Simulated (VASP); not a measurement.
# WSe2 in VASP: single point with r2SCAN

Aim: the single point of WSe2 with r2SCAN.

Program: VASP 6.6.1. These are calculated values, not measurements. Logs are shortened: lines on timing, memory, paths and dates and some standing lists are left out, and cuts for length are marked.

## (1) The cell of the first run

The cell holds a sheet with vacuum, 3 atoms: a = 3.314 Å, b = 3.314 Å, c = 30.520 Å, α = 90.00°, β = 90.00°, γ = 120.00°.

## (2) Single point, r2SCAN

Contents of POSCAR:

```
WSe2
1.0
    3.3135233110      0.0000000000      0.0000000000
   -1.6567616555      2.8695953634      0.0000000000
    0.0000000000      0.0000000000     30.5199999966
Se W
2 1
Direct
    0.6666666667      0.3333333333      0.2299758398
    0.6666666667      0.3333333333      0.3388314998
    0.3333333333      0.6666666667      0.2844036698
```

Contents of INCAR.step1:

```
SYSTEM = WSe2
PREC = Accurate ; ENCUT = 440
ISMEAR = 0 ; SIGMA = 0.03
LREAL = .FALSE. ; LASPH = .TRUE.
NELM = 120 ; LDIPOL = .TRUE.
IDIPOL = 3 ; DIPOL = 0.5 0.5 0.284
NBANDS = 20 ; GGA = PE
ALGO = Normal ; EDIFF = 1E-5
LWAVE = .TRUE. ; LCHARG = .FALSE.
GGA_COMPAT = .FALSE. ; NELMDL = -8
```

Contents of INCAR.step2:

```
SYSTEM = WSe2
PREC = Accurate ; ENCUT = 440
EDIFF = 1E-6 ; ISMEAR = 0
SIGMA = 0.03 ; LREAL = .FALSE.
LASPH = .TRUE. ; NELM = 120
ALGO = Normal ; ISIF = 2
LWAVE = .FALSE. ; LCHARG = .TRUE.
LDIPOL = .TRUE. ; IDIPOL = 3
DIPOL = 0.5 0.5 0.284 ; METAGGA = R2SCAN
LMIXTAU = .TRUE. ; LELF = .TRUE.
LVHAR = .TRUE. ; LVACPOTAV = .TRUE.
NBANDS = 20 ; ISTART = 1
GGA_COMPAT = .FALSE.
```

Contents of KPOINTS:

```
Automatic mesh
0
G
  12 12 1
  0 0 0
```

Potentials or basis: VASP PAW PBE potentials, release 64 (Se, W_sv).

On the command line:

```sh
$ cat potpaw_PBE.64/Se/POTCAR potpaw_PBE.64/W_sv/POTCAR > POTCAR
$ cp INCAR.step1 INCAR
$ mpirun -np 1 vasp_std > vasp.out
$ cp INCAR.step2 INCAR
$ mpirun -np 1 vasp_std > vasp.out
```

OUTCAR:

```text
SYSTEM = WSe2
   PREC = Accurate
   ENCUT = 440
   EDIFF = 1E-6
   ISMEAR = 0
   LREAL = .FALSE.
   LASPH = .TRUE.
   NELM = 120
   ISIF = 2
   METAGGA = R2SCAN
   ISTART = 1

 ion  position               nearest neighbor table
   1  0.667  0.333  0.230-   3 2.53   3 2.53   3 2.53
   2  0.667  0.333  0.339-   3 2.53   3 2.53   3 2.53
   3  0.333  0.667  0.284-   1 2.53   2 2.53   1 2.53   2 2.53   1 2.53   2 2.53

  LATTYP: Found a hexagonal cell.
 ALAT       =     3.3135233110
 C/A-ratio  =     9.2107394855

  Lattice vectors:

 A1 = (   3.3135233110,   0.0000000000,   0.0000000000)
 A2 = (  -1.6567616555,   2.8695953634,   0.0000000000)
 A3 = (   0.0000000000,   0.0000000000,  30.5199999966)

Analysis of symmetry for initial positions (statically):
=====================================================================
 Subroutine PRICEL returns:
 Original cell was already a primitive cell.

 Routine SETGRP: Setting up the symmetry group for a
 hexagonal supercell.

 Subroutine GETGRP returns: Found 12 space group operations
 (whereof  6 operations were pure point group operations)
 out of a pool of 24 trial point group operations.

The static configuration has the point symmetry C_3v.
 The point group associated with its full space group is D_3h.

Analysis of symmetry for dynamics (positions and initial velocities):
=====================================================================
 Subroutine PRICEL returns:
 Original cell was already a primitive cell.

 Routine SETGRP: Setting up the symmetry group for a
 hexagonal supercell.

 Subroutine GETGRP returns: Found 12 space group operations
 (whereof  6 operations were pure point group operations)
 out of a pool of 24 trial point group operations.

The dynamic configuration has the point symmetry C_3v.
 The point group associated with its full space group is D_3h.

 Subroutine INISYM returns: Found 12 space group operations
 (whereof  6 operations are pure point group operations),
 and found     1 'primitive' translations

----------------------------------------------------------------------------------------

                                     Primitive cell

  volume of cell :     290.1985

  direct lattice vectors                    reciprocal lattice vectors
     3.313523311  0.000000000  0.000000000     0.301793561  0.174240594  0.000000000
    -1.656761655  2.869595363  0.000000000     0.000000000  0.348481188  0.000000000
     0.000000000  0.000000000 30.519999997     0.000000000  0.000000000  0.032765400

  length of vectors
     3.313523311  3.313523311 30.519999997     0.348481188  0.348481188  0.032765400

  position of ions in fractional coordinates (direct lattice)
     0.666666667  0.333333333  0.229975840
     0.666666667  0.333333333  0.338831500
     0.333333333  0.666666667  0.284403670

  ion indices of the primitive-cell ions
   primitive index   ion index
                 1           1
                 2           2
                 3           3

----------------------------------------------------------------------------------------

 KPOINTS: Automatic mesh

Automatic generation of k-mesh.
 Grid dimensions read from file:
 generate k-points for:   12   12    1

 Generating k-lattice:

  Cartesian coordinates                     Fractional coordinates (reciprocal lattice)
     0.025149463  0.014520049  0.000000000     0.083333333 -0.000000000  0.000000000
     0.000000000  0.029040099  0.000000000     0.000000000  0.083333333  0.000000000
     0.000000000  0.000000000  0.032765400     0.000000000  0.000000000  1.000000000

  Length of vectors
     0.029040099  0.029040099  0.032765400

  Shift w.r.t. Gamma in fractional coordinates (k-lattice)
     0.000000000  0.000000000  0.000000000

 Subroutine IBZKPT returns following result:
 ===========================================

 Found     19 irreducible k-points:

 Following reciprocal coordinates:
            Coordinates               Weight
  0.000000  0.000000  0.000000      1.000000
  0.083333  0.000000  0.000000      6.000000
  0.166667 -0.000000  0.000000      6.000000
  0.250000  0.000000  0.000000      6.000000
  0.333333 -0.000000  0.000000      6.000000
  0.416667  0.000000  0.000000      6.000000
[... 11 lines left out ...]
  0.333333  0.250000  0.000000     12.000000
  0.333333  0.333333  0.000000      2.000000
   k-points           NKPTS =     19   k-points in BZ     NKDIM =     19   number of bands    NBANDS=     20
   number of dos      NEDOS =    301   number of ions     NIONS =      3
   total plane-waves  NPLWV = 120960
   dimension x,y,z NGX =    24 NGY =   24 NGZ =  210
   dimension x,y,z NGXF=    48 NGYF=   48 NGZF=  420
   ions per type =               2   1
   NGX,Y,Z   is equivalent  to a cutoff of  12.04, 12.04, 11.44 a.u.
   NGXF,Y,Z  is equivalent  to a cutoff of  24.08, 24.08, 22.88 a.u.
 SYSTEM =  WSe2
   PREC   = accura    normal or accurate (medium, high low for compatibility)
   ISTART =      1    job   : 0-new  1-cont  2-samecut
   ICHARG =      0    charge: 1-file 2-atom 10-const
   ISPIN  =      1    spin polarized calculation?
   LNONCOLLINEAR =      F non collinear calculations
   LSORBIT =      F    spin-orbit coupling
   LASPH  =      T    aspherical Exc in radial PAW
   ENCUT  =  440.0 eV  32.34 Ry    5.69 a.u.   5.67  5.67 52.20*2*pi/ulx,y,z
   NELM   =    120;   NELMIN=  2; NELMDL=  0     # of ELM steps
   EDIFF  = 0.1E-05   stopping-criterion for ELM
   LREAL  =      F    real-space projection
[... 7 lines left out ...]
   TEBEG  =    0.0;   TEEND  =   0.0 temperature during run
   PSTRESS=    0.0 pullay stress
   NELECT =      26.0000    total number of electrons
   NUPDOWN=      -1.0000    fix difference up-down
   EMIN   =  10.00;   EMAX   =-10.00  energy-range for DOS
   EFERMI =   0.00;   METHOD = LEGACY
   ISMEAR =     0;   SIGMA  =   0.03  broadening in eV -4-tet -1-fermi 0-gaus
   EFERMI_NEDOS =   21; number of points for ismear=-14 and -15
   IALGO  =     38    algorithm
   IMIX   =      4    mixing-type and parameters
     AMIX     =   0.40;   BMIX     =  1.00
     AMIX_MAG =   1.60;   BMIX_MAG =  1.00
  volume/ion in A,a.u.               =      96.73       652.79
  Fermi-wavevector in a.u.,A,eV,Ry     =   0.732545  1.384309  7.301185  0.536622
  Thomas-Fermi vector in A             =   1.825034
   LORBIT       =      0    0 simple, 1 ext, 2 COOP (PROOUT), +10 PAW based schemes
   METAGGA = R2SCAN    functional components
   LHFCALC =     F    Hartree Fock is set to
   AEXX    =    0.0000 exact exchange contribution
   IVDW    =     0    specifies the selected vdW correction
   LEPSILON=     F    determine dielectric tensor
   LRPA    =     F    only Hartree local field effects (RPA)
 non-spin polarized calculation
 Gauss-broadening in eV      SIGMA  =   0.03
  energy-cutoff  :      440.00
  volume of cell :      290.20
 maximum number of plane-waves:      6123
 NGX is ok and might be reduce to    24

 dipolmoment           0.000000      0.000000     -0.000000 electrons x Angstroem

 number of electron      25.9999993 magnetization

 dipolmoment           0.000000      0.000000      0.000007 electrons x Angstroem

 Free energy of the ion-electron system (eV)
  ---------------------------------------------------
  ext. energy  EPLUGINS =         0.00000000
  ---------------------------------------------------
  free energy    TOTEN  =       -81.75010277 eV

  energy without entropy =      -81.75010277  energy(sigma->0) =      -81.75010277

 E-fermi :  -2.7679     XC(G=0):  -2.6569

 val. band max:       -3.0057482434   @ k =   0.3333   0.3333   0.0000
 cond. band min:      -1.3605098657   @ k =   0.3333   0.3333   0.0000
 fundamental gap:      1.6452383777
 Fermi energy:        -2.7678883835

 k-point     1 :       0.0000    0.0000    0.0000
  band No.  band energies     occupation
      1     -79.0092      2.00000
      2     -42.5874      2.00000
      3     -42.4844      2.00000
      4     -42.4844      2.00000
      5     -18.4056      2.00000
      6     -17.0392      2.00000
[... 12 lines left out ...]
     19       2.2939      0.00000
     20       2.3784      0.00000

 k-point     2 :       0.0833    0.0000    0.0000
  band No.  band energies     occupation
      1     -79.0085      2.00000
      2     -42.5843      2.00000
      3     -42.5002      2.00000
      4     -42.4881      2.00000
      5     -18.2988      2.00000
      6     -16.9876      2.00000
[... 12 lines left out ...]
     19       2.4255      0.00000
     20       2.5475      0.00000

 k-point     3 :       0.1667   -0.0000    0.0000
  band No.  band energies     occupation
      1     -79.0065      2.00000
      2     -42.5759      2.00000
      3     -42.5431      2.00000
      4     -42.4981      2.00000
      5     -17.9930      2.00000
      6     -16.8401      2.00000
[... 12 lines left out ...]
     19       2.8103      0.00000
     20       2.9644      0.00000

 k-point     4 :       0.2500    0.0000    0.0000
  band No.  band energies     occupation
      1     -79.0038      2.00000
      2     -42.6011      2.00000
      3     -42.5645      2.00000
      4     -42.5119      2.00000
      5     -17.5343      2.00000
      6     -16.6215      2.00000
[... 12 lines left out ...]
     19       3.4302      0.00000
     20       3.5696      0.00000

 k-point     5 :       0.3333   -0.0000    0.0000
  band No.  band energies     occupation
      1     -79.0012      2.00000
      2     -42.6586      2.00000
      3     -42.5530      2.00000
      4     -42.5255      2.00000
      5     -17.0097      2.00000
      6     -16.3781      2.00000
[... 12 lines left out ...]
     19       4.0913      0.00000
     20       4.2104      0.00000
[... 238 lines left out ...]
      6     -16.0246      2.00000
[... 12 lines left out ...]
     19       5.4517      0.00000
     20       5.9324      0.00000

 k-point    17 :       0.2500    0.2500    0.0000
  band No.  band energies     occupation
      1     -78.9985      2.00000
      2     -42.6729      2.00000
      3     -42.5827      2.00000
      4     -42.5415      2.00000
      5     -16.4183      2.00000
      6     -16.0940      2.00000
[... 12 lines left out ...]
     19       4.8660      0.00000
     20       5.4165      0.00000

 k-point    18 :       0.3333    0.2500    0.0000
  band No.  band energies     occupation
      1     -78.9975      2.00000
      2     -42.6758      2.00000
      3     -42.6059      2.00000
      4     -42.5373      2.00000
      5     -16.1727      2.00000
      6     -15.9782      2.00000
[... 12 lines left out ...]
     19       4.4877      0.00000
     20       6.0669      0.00000

 k-point    19 :       0.3333    0.3333    0.0000
  band No.  band energies     occupation
      1     -78.9972      2.00000
      2     -42.6579      2.00000
      3     -42.6333      2.00000
      4     -42.5357      2.00000
      5     -16.0841      2.00000
      6     -15.9327      2.00000
[... 12 lines left out ...]
     19       3.7627      0.00000
     20       6.3435      0.00000

------------------------ aborting loop because EDIFF is reached ----------------------------------------

  FORCE on cell =-STRESS in cart. coord.  units (eV):
  Direction    XX          YY          ZZ          XY          YZ          ZX
  --------------------------------------------------------------------------------------
  -------------------------------------------------------------------------------------
  Total        0.1343774      0.1343774      0.1353522      0.0000000      0.0000000      0.0000000
  in kB        0.7418936      0.7418936      0.7472753      0.0000000      0.0000000      0.0000000
  external PRESSURE =       0.7436875 kB  Pullay stress =       0.0000000 kB

 VOLUME and BASIS-vectors are now :
 -----------------------------------------------------------------------------
  energy-cutoff  :      440.00
  volume of cell :      290.20
      direct lattice vectors                 reciprocal lattice vectors
     3.313523311  0.000000000  0.000000000     0.301793561  0.174240594  0.000000000
    -1.656761655  2.869595363  0.000000000     0.000000000  0.348481188  0.000000000
     0.000000000  0.000000000 30.519999997     0.000000000  0.000000000  0.032765400

 POSITION                                       TOTAL-FORCE (eV/Angst)
 -----------------------------------------------------------------------------------
      1.65676      0.95653      7.01886         0.000000      0.000000     -0.045951
      1.65676      0.95653     10.34114        -0.000000      0.000000      0.045951
     -0.00000      1.91306      8.68000        -0.000000     -0.000000     -0.000000
 -----------------------------------------------------------------------------------
    total drift:                                0.000001     -0.000000      0.000078

  FREE ENERGIE OF THE ION-ELECTRON SYSTEM (eV)
  ---------------------------------------------------
  free  energy   TOTEN  =       -81.7501027720 eV

  energy  without entropy=      -81.7501027720  energy(sigma->0) =      -81.75010277

 vacuum level on the upper side and lower side of the slab         2.323         2.323
```

Run time: 8.4 min. Hardware: 1 thread of Intel Xeon 8481C, shared host; peak memory 0.43 GiB.

What came out:

```
Free energy            : -81.7501 eV
Largest force          : 0.046 eV/Å
Band gap on the k mesh : 1.65 eV
```

Forces in eV/Å, atoms in the order of the input:
```
Se   0.000  0.000 -0.046
Se   0.000  0.000  0.046
W    0.000  0.000  0.000
```

Levels at points of the mesh, in eV from the valence-band top:
| k point | band 9 | band 10 | band 11 | band 12 | band 13 | band 14 | band 15 | band 16 | band 17 | band 18 |
| --- | --- | --- | --- | --- | --- | --- | --- | --- | --- | --- |
| (0.00, 0.00, 0.00) | -2.55 | -2.23 | -1.38 | -1.38 | -0.26 | 3.09 | 3.09 | 3.27 | 3.27 | 4.91 |
| (0.50, 0.00, 0.00) | -4.37 | -3.20 | -2.23 | -1.10 | -1.03 | 2.50 | 2.91 | 4.07 | 4.65 | 4.81 |

Caveat: the PAW data sets were made with another functional, which shifts forces and pressure a little; spin-orbit coupling is left out, which moves the levels of the heavy elements.
